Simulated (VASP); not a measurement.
# Au (Pmmn) in VASP: a series of runs, part 2 of 2

VASP 6.6.1. Earlier steps stand in the parts before.

### 3 Single point, PBEsol (atoms displaced along a vibrational mode)

INCAR

```
SYSTEM = Au
  ALGO = Fast
  EDIFF = 1E-7
  ENCUT = 520
  GGA = PS
  ISIF = 2
  ISMEAR = 0
  LASPH = .TRUE.
  LCHARG = .TRUE.
  LELF = .TRUE.
  LREAL = .FALSE.
  LVHAR = .TRUE.
  LWAVE = .FALSE.
  NBANDS = 18
  NELM = 100
  PREC = Accurate
  SIGMA = 0.15
```

KPOINTS

```
k-points
0
G
  16 16 12
  0 0 0
```

POSCAR

```
Au
1.0
    0.0000000000     -2.0455000000     -2.0455000000
    0.0000000000      2.0455000000     -2.0455000000
    4.0910000000      0.0000000000      0.0000000000
Au
2
Direct
    0.4481466550      0.5000000000      0.5000000000
    0.0518533450      0.0000000000      0.0000000000
```

Potentials or basis: VASP PAW PBE potentials, release 64 (Au).

Command:

```console
> cat potpaw_PBE.64/Au/POTCAR > POTCAR
> mpirun -np 1 vasp_std > vasp.out
```

OUTCAR:

```text
SYSTEM = Au
   EDIFF = 1E-7
   ENCUT = 520
   GGA = PS
   ISIF = 2
   ISMEAR = 0
   LASPH = .TRUE.
   LREAL = .FALSE.
   NELM = 100
   PREC = Accurate

 ion  position               nearest neighbor table
   1  0.448  0.500  0.500-   2 2.76   2 2.76   2 2.76   2 2.76   2 3.05   2 3.05   2 3.05   2 3.05

   2  0.052  0.000  0.000-   1 2.76   1 2.76   1 2.76   1 2.76   1 3.05   1 3.05   1 3.05   1 3.05

  LATTYP: Found a simple tetragonal cell.
 ALAT       =     2.8927738418
 C/A-ratio  =     1.4142135624

  Lattice vectors:

 A1 = (   0.0000000000,  -2.0455000000,  -2.0455000000)
 A2 = (   0.0000000000,   2.0455000000,  -2.0455000000)
 A3 = (   4.0910000000,   0.0000000000,   0.0000000000)

Analysis of symmetry for initial positions (statically):
=====================================================================
 Subroutine PRICEL returns:
 Original cell was already a primitive cell.

 Routine SETGRP: Setting up the symmetry group for a
 simple tetragonal supercell.

 Subroutine GETGRP returns: Found  8 space group operations
 (whereof  4 operations were pure point group operations)
 out of a pool of 16 trial point group operations.

The static configuration has the point symmetry C_2v.
 The point group associated with its full space group is D_2h.

Analysis of symmetry for dynamics (positions and initial velocities):
=====================================================================
 Subroutine PRICEL returns:
 Original cell was already a primitive cell.

 Routine SETGRP: Setting up the symmetry group for a
 simple tetragonal supercell.

 Subroutine GETGRP returns: Found  8 space group operations
 (whereof  4 operations were pure point group operations)
 out of a pool of 16 trial point group operations.

The dynamic configuration has the point symmetry C_2v.
 The point group associated with its full space group is D_2h.

 Subroutine INISYM returns: Found  8 space group operations
 (whereof  4 operations are pure point group operations),
[... 115 lines left out ...]
     AMIX     =   0.40;   BMIX     =  1.00
     AMIX_MAG =   1.60;   BMIX_MAG =  1.00
  volume/ion in A,a.u.               =      17.12       115.51
  Fermi-wavevector in a.u.,A,eV,Ry     =   1.412742  2.669696 27.155058  1.995840
  Thomas-Fermi vector in A             =   2.534459
   LORBIT       =      0    0 simple, 1 ext, 2 COOP (PROOUT), +10 PAW based schemes
   GGA     = PS    functional components
   LHFCALC =     F    Hartree Fock is set to
   AEXX    =    0.0000 exact exchange contribution
   IVDW    =     0    specifies the selected vdW correction
   LEPSILON=     F    determine dielectric tensor
   LRPA    =     F    only Hartree local field effects (RPA)
 non-spin polarized calculation
 RMM-DIIS sequential band-by-band and
 Gauss-broadening in eV      SIGMA  =   0.15
  energy-cutoff  :      520.00
  volume of cell :       34.23
 maximum number of plane-waves:       937
 NGX is ok and might be reduce to    24

 number of electron      21.9999996 magnetization

 Free energy of the ion-electron system (eV)
  ---------------------------------------------------
  ext. energy  EPLUGINS =         0.00000000
  ---------------------------------------------------
  free energy    TOTEN  =        -7.73757031 eV

  energy without entropy =       -7.73099920  energy(sigma->0) =       -7.73428475

 E-fermi :   9.2224     XC(G=0): -12.8448

 val. band max:        9.2222111677   @ k =   0.3125   0.3125   0.4167
 cond. band min:       9.2233569744   @ k =  -0.3125   0.3750   0.3333
 fundamental gap:      0.0011458068
 Fermi energy:         9.2223938303

 k-point     1 :       0.0000    0.0000    0.0000
  band No.  band energies     occupation
      1      -0.6747      2.00000
      2       2.1223      2.00000
      3       2.5829      2.00000
      4       4.3390      2.00000
      5       4.3849      2.00000
      6       4.7515      2.00000
[... 481 lines left out ...]
      5       4.5845      2.00000
      6       4.7122      2.00000
[... 10 lines left out ...]
     17      24.2987      0.00000
     18      26.5104      0.00000

 [... further k-points ...]

------------------------ aborting loop because EDIFF is reached ----------------------------------------

  FORCE on cell =-STRESS in cart. coord.  units (eV):
  Direction    XX          YY          ZZ          XY          YZ          ZX
  --------------------------------------------------------------------------------------
  -------------------------------------------------------------------------------------
  Total        1.0391019      0.0541931      0.0541931      0.0000000     -0.5007118      0.0000000
  in kB       48.6306714      2.5362741      2.5362741      0.0000000    -23.4336530      0.0000000
  external PRESSURE =      17.9010732 kB  Pullay stress =       0.0000000 kB

 VOLUME and BASIS-vectors are now :
 -----------------------------------------------------------------------------
  energy-cutoff  :      520.00
  volume of cell :       34.23
      direct lattice vectors                 reciprocal lattice vectors
     0.000000000 -2.045500000 -2.045500000     0.000000000 -0.244439012 -0.244439012
     0.000000000  2.045500000 -2.045500000     0.000000000  0.244439012 -0.244439012
     4.091000000  0.000000000  0.000000000     0.244439012  0.000000000  0.000000000

 POSITION                                       TOTAL-FORCE (eV/Angst)
 -----------------------------------------------------------------------------------
      2.04550      0.10607     -1.93943         0.000000     -0.513225     -0.513225
      0.00000     -0.10607     -0.10607         0.000000      0.513225      0.513225
 -----------------------------------------------------------------------------------
    total drift:                                0.000000     -0.000000      0.000000

  FREE ENERGIE OF THE ION-ELECTRON SYSTEM (eV)
  ---------------------------------------------------
  free  energy   TOTEN  =        -7.7375703054 eV

  energy  without entropy=       -7.7309991997  energy(sigma->0) =       -7.73428475
```

OSZICAR:

```text
N       E                     dE             d eps       ncg     rms          rms(c)
DAV:   1     0.123595362066E+03    0.12360E+03   -0.11540E+04 20724   0.117E+03
DAV:   2    -0.629148530211E+01   -0.12989E+03   -0.12422E+03 21684   0.262E+02
DAV:   3    -0.840685355205E+01   -0.21154E+01   -0.21045E+01 24006   0.340E+01
DAV:   4    -0.841641503225E+01   -0.95615E-02   -0.95605E-02 22198   0.243E+00
DAV:   5    -0.841650247122E+01   -0.87439E-04   -0.87439E-04 22654   0.244E-01    0.139E+01
RMM:   6    -0.778850677535E+01    0.62800E+00   -0.10706E+00 20422   0.773E+00    0.857E+00
RMM:   7    -0.774355990393E+01    0.44947E-01   -0.14843E-01 20991   0.305E+00    0.367E+00
RMM:   8    -0.773770183764E+01    0.58581E-02   -0.18325E-02 21309   0.105E+00    0.571E-01
RMM:   9    -0.773758358425E+01    0.11825E-03   -0.14591E-03 22404   0.290E-01    0.203E-01
RMM:  10    -0.773757311233E+01    0.10472E-04   -0.22023E-04 22395   0.105E-01    0.121E-01
RMM:  11    -0.773757079389E+01    0.23184E-05   -0.41149E-05 22344   0.418E-02    0.189E-02
RMM:  12    -0.773757005523E+01    0.73866E-06   -0.51922E-06 22427   0.149E-02    0.112E-02
RMM:  13    -0.773757029309E+01   -0.23786E-06   -0.13825E-06 20539   0.691E-03    0.232E-03
RMM:  14    -0.773757030543E+01   -0.12343E-07   -0.17922E-07 15701   0.266E-03
   1 F= -.77375703E+01 E0= -.77342848E+01  d E =-.657111E-02
```

stdout:

```text
POSCAR found type information on POSCAR Au
 POSCAR found :  1 types and       2 ions
 scaLAPACK will be used
 -----------------------------------------------------------------------------
|                                                                             |
|                                                                             |
|     You enforced a specific xc type in the INCAR file but a different       |
|     I HOPE YOU KNOW WHAT YOU ARE DOING!                                     |
|                                                                             |
 -----------------------------------------------------------------------------

 LDA part: xc-table for (Slater+PW92), standard interpolation
 POSCAR, INCAR and KPOINTS ok, starting setup
 FFT: planning ... GRIDC
 FFT: planning ... GRID_SOFT
 FFT: planning ... GRID
 WAVECAR not read
 entering main loop
```

Run time: 1.7 min. Hardware: 1 thread of Intel Xeon 6975P-C (Granite Rapids), shared host; peak memory 0.37 GiB.

Results:

* Free energy: -7.7376 eV
* Pressure: 1.8 GPa
* Largest force: 0.726 eV/Å
* Band gap on the k mesh: zero (bands 11 and 12 overlap by 6.94 eV)

Forces in eV/Å, atoms in the order of the input:
```
Au   0.000 -0.513 -0.513
Au   0.000  0.513  0.513
```

Caveat: the cell differs from its parent crystal (atoms displaced along a vibrational mode); the PAW data sets were made with another functional, which shifts forces and pressure a little; spin-orbit coupling is left out, which moves the levels of the heavy elements.

### 4 Single point, PBEsol (atoms displaced along a vibrational mode)

INCAR

```
PREC = Accurate
ENCUT = 520
EDIFF = 1E-6
ISMEAR = 0
SIGMA = 0.15
LREAL = F
LASPH = T
NELM = 80
ALGO = Fast
ISIF = 2
LWAVE = F
LCHARG = T
GGA = PS
LELF = T
LVHAR = T
NBANDS = 18
```

KPOINTS

```
regular mesh
0
Gamma
  16 16 12
```

POSCAR

```
Au
1.0
    0.0000000000     -2.0455000000     -2.0455000000
    0.0000000000      2.0455000000     -2.0455000000
    4.0910000000      0.0000000000      0.0000000000
Au
2
Direct
    0.5345688967      0.5000000000      0.5000000000
   -0.0345688967      0.0000000000      0.0000000000
```

Command:

```console
> cat potpaw_PBE.64/Au/POTCAR > POTCAR
> mpirun -np 1 vasp_std > vasp.out
```

It took 83 s on 1 thread of Intel Xeon 6975P-C (Granite Rapids), shared host; peak memory 0.37 GiB.

Results (log left out):

| Item | Value |
| --- | --- |
| Free energy | -7.7994 eV |
| Pressure | 0.1 GPa |
| Largest force | 0.506 eV/Å |
| Band gap on the k mesh | zero (bands 11 and 12 overlap by 7.10 eV) |

Forces in eV/Å, atoms in the order of the input:
```
Au   0.000  0.358  0.358
Au   0.000 -0.358 -0.358
```

Stress tensor (GPa, compression positive):
```
 1.37  0.00  0.00
 0.00 -0.50 -1.11
 0.00 -1.11 -0.50
```

Levels at points of the mesh, in eV from the Fermi level:
| k point | band 9 | band 10 | band 11 | band 12 | band 13 | band 14 |
| --- | --- | --- | --- | --- | --- | --- |
| (0.00, 0.00, 0.00) | -2.06 | -1.81 | -1.58 | 0.97 | 5.70 | 9.94 |
| (0.50, 0.00, 0.00) | -3.70 | -2.62 | -0.59 | -0.02 | 7.92 | 9.01 |
| (0.00, 0.50, 0.00) | -3.05 | -3.05 | -0.31 | -0.31 | 8.46 | 8.46 |
| (0.50, 0.50, 0.00) | -1.65 | -1.65 | 1.05 | 1.05 | 5.64 | 5.64 |
| (0.00, 0.00, 0.50) | -3.17 | -3.17 | -2.51 | -2.51 | 13.87 | 13.87 |
| (0.50, 0.00, 0.50) | -1.99 | -1.99 | -0.89 | -0.89 | 2.97 | 2.97 |
| (0.00, 0.50, 0.50) | -1.95 | -1.95 | -1.01 | -1.01 | 3.05 | 3.05 |
| (0.50, 0.50, 0.50) | -1.65 | -1.65 | 4.58 | 4.58 | 5.99 | 5.99 |

Caveat: the cell differs from its parent crystal (atoms displaced along a vibrational mode); the PAW data sets were made with another functional, which shifts forces and pressure a little; spin-orbit coupling is left out, which moves the levels of the heavy elements.

### 5 Single point, PBEsol (atoms displaced along a vibrational mode)

INCAR is that of step 4.

KPOINTS is that of step 4.

POSCAR

```
Au
1.0
    0.0000000000     -2.0455000000     -2.0455000000
    0.0000000000      2.0455000000     -2.0455000000
    4.0910000000      0.0000000000      0.0000000000
Au
2
Direct
    0.4395044308      0.5000000000      0.5000000000
    0.0604955692      0.0000000000      0.0000000000
```

Command:

```console
> cat potpaw_PBE.64/Au/POTCAR > POTCAR
> mpirun -np 1 vasp_std > vasp.out
```

Wall time 78 s (1 thread of Intel Xeon 6975P-C (Granite Rapids), shared host); peak memory 0.38 GiB.

The run converged. Its results:

```yaml
Free_energy: -7.6988 eV
Pressure: 2.9 GPa
Largest_force: 0.825 eV/Å
Band_gap_on_the_k_mesh: zero (bands 11 and 12 overlap by 6.86 eV)
```

Forces on the atoms (eV/Å):
```
Au   0.000 -0.583 -0.583
Au   0.000  0.583  0.583
```

Stress tensor (GPa, compression positive):
```
 7.08  0.00  0.00
 0.00  0.80 -3.06
 0.00 -3.06  0.80
```

Levels at points of the mesh, in eV from the Fermi level:
| k point | band 7 | band 8 | band 9 | band 10 | band 11 | band 12 | band 13 | band 14 | band 15 | band 16 |
| --- | --- | --- | --- | --- | --- | --- | --- | --- | --- | --- |
| (0.00, 0.00, 0.00) | -3.27 | -3.04 | -2.16 | -2.13 | -1.45 | 1.00 | 5.74 | 9.96 | 10.84 | 15.10 |
| (0.50, 0.00, 0.00) | -4.20 | -3.87 | -3.64 | -2.21 | -0.75 | 0.16 | 7.58 | 8.47 | 9.45 | 11.91 |
| (0.00, 0.50, 0.00) | -3.32 | -3.32 | -2.86 | -2.86 | -0.32 | -0.32 | 8.48 | 8.48 | 10.23 | 10.23 |
| (0.50, 0.50, 0.00) | -1.81 | -1.81 | -1.65 | -1.65 | 1.25 | 1.25 | 5.55 | 5.55 | 10.21 | 10.21 |
| (0.00, 0.00, 0.50) | -3.74 | -3.74 | -2.83 | -2.83 | -2.38 | -2.38 | 13.01 | 13.01 | 14.73 | 14.73 |
| (0.50, 0.00, 0.50) | -2.23 | -2.23 | -2.04 | -2.04 | -0.67 | -0.67 | 2.89 | 2.89 | 14.14 | 14.14 |
| (0.00, 0.50, 0.50) | -2.39 | -2.39 | -1.94 | -1.94 | -0.99 | -0.99 | 3.12 | 3.12 | 14.64 | 14.64 |
| (0.50, 0.50, 0.50) | -2.96 | -2.96 | -1.66 | -1.66 | 4.49 | 4.49 | 5.58 | 5.58 | 6.54 | 6.54 |

Caveat: the cell differs from its parent crystal (atoms displaced along a vibrational mode); the stress differs along the axes, from 1 to 7 GPa; the PAW data sets were made with another functional, which shifts forces and pressure a little; spin-orbit coupling is left out, which moves the levels of the heavy elements.

### 6 The runs side by side

```tsv
cell	further INCAR settings	gap on the mesh (eV)	pressure (GPa)	largest force (eV/Å)
as given, atomic positions A	ALGO = Fast; EDIFF = 1e-06; NBANDS = 18	none	4.1	0.91
as given, atomic positions B	ALGO = Fast; EDIFF = 1e-07; NBANDS = 18	none	1.8	0.73
as given, atomic positions C	ALGO = Fast; EDIFF = 1e-06; NBANDS = 18	none	0.1	0.51
as given, atomic positions D	ALGO = Fast; EDIFF = 1e-06; NBANDS = 18	none	2.9	0.82
```

Alike in all rows: task single point; level PBEsol; potentials or basis VASP PAW PBE potentials, release 64 (Au); no spin polarisation; k mesh 16 × 16 × 12; cutoff (eV) 520; smearing gaussian 0.15 eV.

Caveats: the PAW data sets were made with another functional, which shifts forces and pressure a little; spin-orbit coupling is left out, which moves the levels of the heavy elements; the stress differs along the axes, from 1 to 10 GPa (at least some runs); the stress differs along the axes, from 1 to 7 GPa (at least some runs).

Total energies depend on the potentials used, so only differences within one code and one set of settings carry meaning.

The gap in the log of VASP goes by the Fermi energy; the results here count the filled bands.